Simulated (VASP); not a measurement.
Here is a VASP 6.6.1 calculation.

INCAR

```
PREC = Accurate ; ENCUT = 600
EDIFF = 1E-6 ; ISMEAR = 0
SIGMA = 0.01 ; LREAL = F
LASPH = T ; NELM = 120
ALGO = Normal ; ISIF = 2
LWAVE = F ; LCHARG = F
GGA = PE ; NBANDS = 21
GGA_COMPAT = F
```

File KPOINTS:

```
regular mesh
0
Gamma
  6 6 6
```

File POSCAR:

```
AlGaN2
1.0
    1.4602772594      0.8430914688      4.7706944180
   -1.4602772594      0.8430914688      4.7706944180
    0.0000000000     -1.6861829376      4.7706944180
Al Ga N
1 1 2
Direct
    1.0000000000      0.0000000000      0.0000000000
    0.5000000000      0.5000000000      0.5000000000
    0.2534012781      0.2534012781      0.2534012781
    0.7465987219      0.7465987219      0.7465987219
```

Potentials or basis: VASP PAW PBE potentials, release 64 (Al, Ga_d, N).

Launch:

```sh
$ cat potpaw_PBE.64/Al/POTCAR potpaw_PBE.64/Ga_d/POTCAR potpaw_PBE.64/N/POTCAR > POTCAR
$ mpirun -np 1 vasp_std > vasp.out
```

Task: What does it give for the pressure?

Result: 7.5 GPa.

Task: Predict the largest force.

Result: 0.183 eV/Å.

Task: Predict the band gap on the k mesh.

Result: 2.43 eV (least direct gap 2.89 eV).

Forces on the atoms (eV/Å):
```
Al   0.000  0.000  0.000
Ga   0.000  0.000  0.000
N    0.000  0.000  0.183
N    0.000  0.000 -0.183
```

Caveat: the k points lie up to 0.42 Å⁻¹ apart. A k mesh can miss the band edges.

Run time: a run of the PBE single point behind this (4 atoms in its input) needed 29 s of wall time on one MPI rank of Intel Xeon 8481C. The host was shared, so the time is rough.
